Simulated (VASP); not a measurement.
A run of VASP 6.6.1:

INCAR

```
ALGO = Fast
EDIFF = 1E-6
ENCUT = 520
GGA = PS
ISIF = 2
ISMEAR = 0
LASPH = T
LCHARG = T
LELF = T
LREAL = F
LVHAR = T
LWAVE = F
NBANDS = 16
NELM = 60
PREC = Accurate
SIGMA = 0.1
```

Contents of KPOINTS:

```
k-points
0
Gamma
  15 15 12
```

File POSCAR:

```
ZrBeB
1.0
    3.3271377796      0.0000000000      0.0000000000
   -1.6635688898      2.8813858390      0.0000000000
    0.0000000000      0.0000000000      3.4916564834
Zr Be B
1 1 1
Direct
    0.0000000000      0.0000000000      0.0000000000
    0.3333333333      0.6666666667      0.5000000000
    0.6666666667      0.3333333333      0.5000000000
```

Potentials or basis: VASP PAW PBE potentials, release 64 (Zr_sv, Be, B).

Run with:

```sh
$ cat potpaw_PBE.64/Zr_sv/POTCAR potpaw_PBE.64/Be/POTCAR potpaw_PBE.64/B/POTCAR > POTCAR
$ mpirun -np 1 vasp_std > vasp.out
```

Hardware: 1 thread of Intel(R) Xeon(R) Platinum 8259CL CPU @ 2.50GHz (Skylake/Cascade Lake) (shared host).

Q: How long does it take, and how much memory?

A: It took 2.4 min on 1 thread of Intel(R) Xeon(R) Platinum 8259CL CPU @ 2.50GHz (Skylake/Cascade Lake), on a shared host, peak memory 0.24 GiB. Counts: scf iterations 20, k points 189.
